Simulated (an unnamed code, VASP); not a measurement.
## Be3ZnSe4 in VASP and in the unnamed code

```xyz
8
Lattice="5.3202 0.0000 0.0000 0.0000 5.3202 0.0000 0.0000 0.0000 5.3202" Properties=species:S:1:pos:R:3 pbc="T T T"
Be    2.6601    0.0000    0.0000
Be    0.0000    0.0000    2.6601
Be    0.0000    2.6601    0.0000
Zn    2.6601    2.6601    2.6601
Se    4.0583    1.2619    4.0583
Se    4.0583    4.0583    1.2619
Se    1.2619    1.2619    1.2619
Se    1.2619    4.0583    4.0583
```

Alike in both runs: functional PBE; k mesh 4 × 4 × 4; no spin polarisation.

The unnamed code relaxed the structure, and its values are those at the end. VASP's run is a single point on that final structure, the one shown.

|  | VASP | unnamed code |
| --- | --- | --- |
| version | VASP 6.6.1 | unnamed code |
| potentials or method | VASP PAW PBE potentials, release 64 (Be, Zn, Se) | scalar-relativistic, plane waves, PAW |
| plane-wave cutoff (eV) | 600 | 420 |
| occupations | gaussian, width 0.01 eV | fixed |
| valence electrons in the cell | 42 | 82 |

```tsv
	VASP	unnamed code	unnamed code less VASP
gap on the k mesh at the Fermi level (eV)	2.75	2.75	+0.008
least direct gap on the mesh (eV)	2.75	2.75	+0.008
pressure (GPa)	0.2	0.0	-0.19
rms of the force components (eV/Å)	0.005	0.000	-0.0045
```

VASP's potentials hold 42 valence electrons a cell and the unnamed code's 82, so a difference there can come from the potentials and not from the codes.

Time and hardware:

- unnamed code: 10 s of wall time on 1 thread of an Intel Xeon 6975P-C (Granite Rapids), started by `dft run input.yaml --threads 1 --pin off --max-ram 2560MiB --backend cpu --events-out ev --progress --plain --runs-dir out`.

Each time is that of a single run on a shared host, so it is rough. The unnamed code's time covers its whole relaxation, of 3 steps. The unnamed code was a development build.
